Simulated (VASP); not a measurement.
# Ti2C (Pmmn) in VASP: single point with r2SCAN

Aim: the single point of Ti2C with r2SCAN.

Everything below comes from runs of VASP 6.6.1. Logs are shortened: lines on timing, memory, paths and dates and some standing lists are left out, and cuts for length are marked.

**1. The cell of the first run**

Symmetry: Pmmn, No. 59, orthorhombic system. Conventional cell: a = 3.076 Å, b = 4.275 Å, c = 6.059 Å, α = 90.00°, β = 90.00°, γ = 90.00°. Ti (site symmetry mm2) has 2 C at 2.08 Å and 1 Ti at 2.88 Å within 2.9 Å. Ti (site symmetry mm2) has 4 C at 2.14 to 2.15 Å and 12 Ti at 2.88 to 3.18 Å within 3.2 Å. C (site symmetry mm2) has 6 Ti at 2.08 to 2.15 Å within 2.8 Å.

**2. Single point, r2SCAN**

Input file POSCAR:

```
Ti2C
1.0
    3.0764601000      0.0000000000      0.0000000000
    0.0000000000      4.2747511000      0.0000000000
    0.0000000000      0.0000000000      6.0594261000
Ti C
4 2
Direct
    0.0000000000      0.5000000000      0.6321340000
    0.0000000000      0.5000000000      0.1074390000
    0.5000000000      0.0000000000      0.3678660000
    0.5000000000      0.0000000000      0.8925610000
    0.5000000000      0.5000000000      0.8627160000
    0.0000000000      0.0000000000      0.1372840000
```

Input file INCAR.step1:

```
SYSTEM = Ti2C
ALGO     = Normal         ! electronic algorithm
EDIFF    = 1E-4           ! SCF threshold, eV
ENCUT    = 520            ! plane-wave cutoff, eV
GGA      = PE             ! functional
ISMEAR   = 0              ! smearing method
LASPH    = .True.         ! aspherical terms in the spheres
LCHARG   = .False.        ! write CHGCAR
LREAL    = .False.        ! projectors in reciprocal space
LWAVE    = .True.         ! write WAVECAR
NBANDS   = 37             ! bands
NELM     = 100            ! most SCF steps
PREC     = Accurate       ! precision mode
SIGMA    = 0.1            ! smearing width, eV
```

Input file INCAR.step2:

```
SYSTEM = Ti2C
ALGO     = Normal         ! electronic algorithm
EDIFF    = 1E-7           ! SCF threshold, eV
ENCUT    = 520            ! plane-wave cutoff, eV
ISIF     = 2              ! what is computed and relaxed
ISMEAR   = 0              ! smearing method
ISTART   = 1            
LASPH    = .True.         ! aspherical terms in the spheres
LCHARG   = .True.         ! write CHGCAR
LELF     = .True.         ! ELF
LMIXTAU  = .True.       
LREAL    = .False.        ! projectors in reciprocal space
LVHAR    = .True.       
LWAVE    = .False.        ! write WAVECAR
METAGGA  = R2SCAN         ! meta-GGA
NBANDS   = 37             ! bands
NELM     = 100            ! most SCF steps
PREC     = Accurate       ! precision mode
SIGMA    = 0.1            ! smearing width, eV
```

Input file KPOINTS:

```
k-points
0
Gamma
  12 10 6
  0 0 0
```

Potentials or basis: VASP PAW PBE potentials, release 64 (Ti_sv, C).

The run is started by

```bash
$ cat potpaw_PBE.64/Ti_sv/POTCAR potpaw_PBE.64/C/POTCAR > POTCAR
$ cp INCAR.step1 INCAR
$ mpirun -np 1 vasp_std > vasp.out
$ cp INCAR.step2 INCAR
$ mpirun -np 1 vasp_std > vasp.out
```

OUTCAR:

```text
SYSTEM = Ti2C
   EDIFF = 1E-7
   ENCUT = 520
   ISIF = 2
   ISMEAR = 0
   ISTART = 1
   LASPH = .True.
   LREAL = .False.
   METAGGA = R2SCAN
   NELM = 100
   PREC = Accurate

 ion  position               nearest neighbor table
   1  0.000  0.500  0.632-   5 2.08   5 2.08   2 2.88
   2  0.000  0.500  0.107-   5 2.14   5 2.14   6 2.15   6 2.15   1 2.88
   3  0.500  0.000  0.368-   6 2.08   6 2.08   4 2.88
   4  0.500  0.000  0.893-   6 2.14   6 2.14   5 2.15   5 2.15   3 2.88
   5  0.500  0.500  0.863-   1 2.08   1 2.08   2 2.14   2 2.14   4 2.15   4 2.15
   6  0.000  0.000  0.137-   3 2.08   3 2.08   4 2.14   4 2.14   2 2.15   2 2.15

  LATTYP: Found a simple orthorhombic cell.
 ALAT       =     3.0764601000
 B/A-ratio  =     1.3895031826
 C/A-ratio  =     1.9696098448

  Lattice vectors:

 A1 = (   3.0764601000,   0.0000000000,   0.0000000000)
 A2 = (   0.0000000000,   4.2747511000,   0.0000000000)
 A3 = (   0.0000000000,   0.0000000000,   6.0594261000)

Analysis of symmetry for initial positions (statically):
=====================================================================
 Subroutine PRICEL returns:
 Original cell was already a primitive cell.

 Routine SETGRP: Setting up the symmetry group for a
 simple orthorhombic supercell.

 Subroutine GETGRP returns: Found  8 space group operations
 (whereof  4 operations were pure point group operations)
 out of a pool of  8 trial point group operations.

The static configuration has the point symmetry C_2v.
 The point group associated with its full space group is D_2h.

Analysis of symmetry for dynamics (positions and initial velocities):
=====================================================================
 Subroutine PRICEL returns:
 Original cell was already a primitive cell.

 Routine SETGRP: Setting up the symmetry group for a
 simple orthorhombic supercell.

 Subroutine GETGRP returns: Found  8 space group operations
 (whereof  4 operations were pure point group operations)
 out of a pool of  8 trial point group operations.

The dynamic configuration has the point symmetry C_2v.
 The point group associated with its full space group is D_2h.

 Subroutine INISYM returns: Found  8 space group operations
 (whereof  4 operations are pure point group operations),
 and found     1 'primitive' translations

----------------------------------------------------------------------------------------

                                     Primitive cell

  volume of cell :      79.6881

  direct lattice vectors                    reciprocal lattice vectors
     3.076460100  0.000000000  0.000000000     0.325048909  0.000000000  0.000000000
     0.000000000  4.274751100  0.000000000     0.000000000  0.233931749  0.000000000
     0.000000000  0.000000000  6.059426100     0.000000000  0.000000000  0.165032131

  length of vectors
     3.076460100  4.274751100  6.059426100     0.325048909  0.233931749  0.165032131

  position of ions in fractional coordinates (direct lattice)
     0.000000000  0.500000000  0.632134000
     0.000000000  0.500000000  0.107439000
     0.500000000  0.000000000  0.367866000
     0.500000000  0.000000000  0.892561000
     0.500000000  0.500000000  0.862716000
     0.000000000  0.000000000  0.137284000

  ion indices of the primitive-cell ions
   primitive index   ion index
                 1           1
                 2           2
                 3           3
                 4           4
                 5           5
                 6           6

----------------------------------------------------------------------------------------

 KPOINTS: k-points

Automatic generation of k-mesh.
 Grid dimensions read from file:
 generate k-points for:   12   10    6

 Generating k-lattice:

  Cartesian coordinates                     Fractional coordinates (reciprocal lattice)
     0.027087409  0.000000000  0.000000000     0.083333333  0.000000000  0.000000000
     0.000000000  0.023393175  0.000000000     0.000000000  0.100000000  0.000000000
     0.000000000  0.000000000  0.027505355     0.000000000  0.000000000  0.166666667

  Length of vectors
     0.027087409  0.023393175  0.027505355

  Shift w.r.t. Gamma in fractional coordinates (k-lattice)
     0.000000000  0.000000000  0.000000000

 Subroutine IBZKPT returns following result:
 ===========================================

 Found    168 irreducible k-points:

 Following reciprocal coordinates:
            Coordinates               Weight
  0.000000  0.000000  0.000000      1.000000
  0.083333  0.000000  0.000000      2.000000
  0.166667  0.000000  0.000000      2.000000
  0.250000  0.000000  0.000000      2.000000
  0.333333  0.000000  0.000000      2.000000
  0.416667  0.000000  0.000000      2.000000
[... 16 lines left out ...]
  0.083333  0.300000  0.000000      4.000000
  0.166667  0.300000  0.000000      4.000000
 [... further k-points ...]
   k-points           NKPTS =    168   k-points in BZ     NKDIM =    168   number of bands    NBANDS=     37
   number of dos      NEDOS =    301   number of ions     NIONS =      6
   total plane-waves  NPLWV =  36864
   dimension x,y,z NGX =    24 NGY =   32 NGZ =   48
   dimension x,y,z NGXF=    48 NGYF=   64 NGZF=   96
   ions per type =               4   2
   NGX,Y,Z   is equivalent  to a cutoff of  12.97, 12.44, 13.17 a.u.
   NGXF,Y,Z  is equivalent  to a cutoff of  25.94, 24.89, 26.34 a.u.
 SYSTEM =  Ti2C
   PREC   = accura    normal or accurate (medium, high low for compatibility)
   ISTART =      1    job   : 0-new  1-cont  2-samecut
   ICHARG =      0    charge: 1-file 2-atom 10-const
   ISPIN  =      1    spin polarized calculation?
   LNONCOLLINEAR =      F non collinear calculations
   LSORBIT =      F    spin-orbit coupling
   LASPH  =      T    aspherical Exc in radial PAW
   ENCUT  =  520.0 eV  38.22 Ry    6.18 a.u.   5.72  7.95 11.27*2*pi/ulx,y,z
   NELM   =    100;   NELMIN=  2; NELMDL=  0     # of ELM steps
   EDIFF  = 0.1E-06   stopping-criterion for ELM
   LREAL  =      F    real-space projection
   EDIFFG = 0.1E-05   stopping-criterion for IOM
   NSW    =      0    number of steps for IOM
   IBRION =     -1    ionic relax: 0-MD 1-quasi-New 2-CG
   NFREE  =      0    steps in history (QN), initial steepest desc. (CG)
   ISIF   =      2    stress and relaxation
   ISYM   =      2    0-nonsym 1-usesym 2-fastsym
   POTIM  = 0.5000    time-step for ionic-motion
   TEBEG  =    0.0;   TEEND  =   0.0 temperature during run
   PSTRESS=    0.0 pullay stress
   NELECT =      56.0000    total number of electrons
   NUPDOWN=      -1.0000    fix difference up-down
   EMIN   =  10.00;   EMAX   =-10.00  energy-range for DOS
   EFERMI =   0.00;   METHOD = LEGACY
   ISMEAR =     0;   SIGMA  =   0.10  broadening in eV -4-tet -1-fermi 0-gaus
   EFERMI_NEDOS =   21; number of points for ismear=-14 and -15
   IALGO  =     38    algorithm
   IMIX   =      4    mixing-type and parameters
     AMIX     =   0.40;   BMIX     =  1.00
     AMIX_MAG =   1.60;   BMIX_MAG =  1.00
  volume/ion in A,a.u.               =      13.28        89.63
  Fermi-wavevector in a.u.,A,eV,Ry     =   1.455480  2.750459 28.822890  2.118423
  Thomas-Fermi vector in A             =   2.572510
   LORBIT       =      0    0 simple, 1 ext, 2 COOP (PROOUT), +10 PAW based schemes
   METAGGA = R2SCAN    functional components
   LHFCALC =     F    Hartree Fock is set to
   AEXX    =    0.0000 exact exchange contribution
   IVDW    =     0    specifies the selected vdW correction
   LEPSILON=     F    determine dielectric tensor
   LRPA    =     F    only Hartree local field effects (RPA)
 non-spin polarized calculation
 Gauss-broadening in eV      SIGMA  =   0.10
  energy-cutoff  :      520.00
  volume of cell :       79.69
 maximum number of plane-waves:      2184
 NGX is ok and might be reduce to    24

 number of electron      56.0000007 magnetization

 Free energy of the ion-electron system (eV)
  ---------------------------------------------------
  ext. energy  EPLUGINS =         0.00000000
  ---------------------------------------------------
  free energy    TOTEN  =       -75.93608533 eV

  energy without entropy =      -75.91836228  energy(sigma->0) =      -75.92722381

 E-fermi :   8.3833     XC(G=0): -12.6944

 val. band max:        8.3828141762   @ k =   0.5000   0.5000   0.3333
 cond. band min:       8.3866604713   @ k =   0.4167   0.5000   0.3333
 fundamental gap:      0.0038462951
 Fermi energy:         8.3832521705

 k-point     1 :       0.0000    0.0000    0.0000
  band No.  band energies     occupation
      1     -50.8662      2.00000
      2     -50.8183      2.00000
      3     -50.6346      2.00000
      4     -50.5594      2.00000
      5     -26.2324      2.00000
      6     -26.1762      2.00000
[... 29 lines left out ...]
     36      11.3456      0.00000
     37      11.7100      0.00000

 k-point     2 :       0.0833    0.0000    0.0000
  band No.  band energies     occupation
      1     -50.8636      2.00000
      2     -50.8174      2.00000
      3     -50.6319      2.00000
      4     -50.5593      2.00000
      5     -26.2242      2.00000
      6     -26.1756      2.00000
[... 29 lines left out ...]
     36      10.9578      0.00000
     37      11.7026      0.00000

 k-point     3 :       0.1667    0.0000    0.0000
  band No.  band energies     occupation
      1     -50.8565      2.00000
      2     -50.8151      2.00000
      3     -50.6245      2.00000
      4     -50.5592      2.00000
      5     -26.2006      2.00000
      6     -26.1779      2.00000
[... 29 lines left out ...]
     36      11.1684      0.00000
     37      11.6306      0.00000
[... 761 lines left out ...]
 k-point    23 :       0.0833    0.3000    0.0000
  band No.  band energies     occupation
      1     -50.8524      2.00000
      2     -50.8253      2.00000
      3     -50.6185      2.00000
      4     -50.5757      2.00000
      5     -26.2578      2.00000
      6     -26.2507      2.00000
[... 29 lines left out ...]
     36      11.0192      0.00000
     37      11.3903      0.00000

 k-point    24 :       0.1667    0.3000    0.0000
  band No.  band energies     occupation
      1     -50.8466      2.00000
      2     -50.8223      2.00000
      3     -50.6123      2.00000
      4     -50.5739      2.00000
      5     -26.2403      2.00000
      6     -26.2341      2.00000
[... 29 lines left out ...]
     36      11.2269      0.00000
     37      11.5295      0.00000

 [... further k-points ...]

------------------------ aborting loop because EDIFF is reached ----------------------------------------

  FORCE on cell =-STRESS in cart. coord.  units (eV):
  Direction    XX          YY          ZZ          XY          YZ          ZX
  --------------------------------------------------------------------------------------
  -------------------------------------------------------------------------------------
  Total       -0.1853977     -0.3563841     -0.0856010      0.0000000      0.0000000      0.0000000
  in kB       -3.7275314     -7.1653155     -1.7210588      0.0000000      0.0000000      0.0000000
  external PRESSURE =      -4.2046353 kB  Pullay stress =       0.0000000 kB

 VOLUME and BASIS-vectors are now :
 -----------------------------------------------------------------------------
  energy-cutoff  :      520.00
  volume of cell :       79.69
      direct lattice vectors                 reciprocal lattice vectors
     3.076460100  0.000000000  0.000000000     0.325048909  0.000000000  0.000000000
     0.000000000  4.274751100  0.000000000     0.000000000  0.233931749  0.000000000
     0.000000000  0.000000000  6.059426100     0.000000000  0.000000000  0.165032131

 POSITION                                       TOTAL-FORCE (eV/Angst)
 -----------------------------------------------------------------------------------
      0.00000      2.13738      3.83037         0.000000      0.000000      0.018510
      0.00000      2.13738      0.65102         0.000000      0.000000      0.024476
      1.53823      0.00000      2.22906         0.000000      0.000000     -0.018510
      1.53823      0.00000      5.40841         0.000000      0.000000     -0.024476
      1.53823      2.13738      5.22756         0.000000      0.000000      0.012445
      0.00000      0.00000      0.83186         0.000000      0.000000     -0.012445
 -----------------------------------------------------------------------------------
    total drift:                                0.000000      0.000000     -0.000000

  FREE ENERGIE OF THE ION-ELECTRON SYSTEM (eV)
  ---------------------------------------------------
  free  energy   TOTEN  =       -75.9360853278 eV

  energy  without entropy=      -75.9183622836  energy(sigma->0) =      -75.92722381
```

Wall time 14 min (1 thread of Intel Xeon 6975P-C (Granite Rapids), shared host); peak memory 0.46 GiB.

What came out:

```
Free energy            : -75.9361 eV
Pressure               : -0.4 GPa
Largest force          : 0.024 eV/Å
Band gap on the k mesh : zero (bands 28 and 29 overlap by 0.68 eV)
```

Forces in eV/Å, atoms in the order of the input:
```
Ti   0.000  0.000  0.019
Ti   0.000  0.000  0.024
Ti   0.000  0.000 -0.019
Ti   0.000  0.000 -0.024
C    0.000  0.000  0.012
C    0.000  0.000 -0.012
```

Stress tensor (GPa, compression positive):
```
-0.37  0.00  0.00
 0.00 -0.72  0.00
 0.00  0.00 -0.17
```

Caveat: the PAW data sets were made with another functional, which shifts forces and pressure a little.
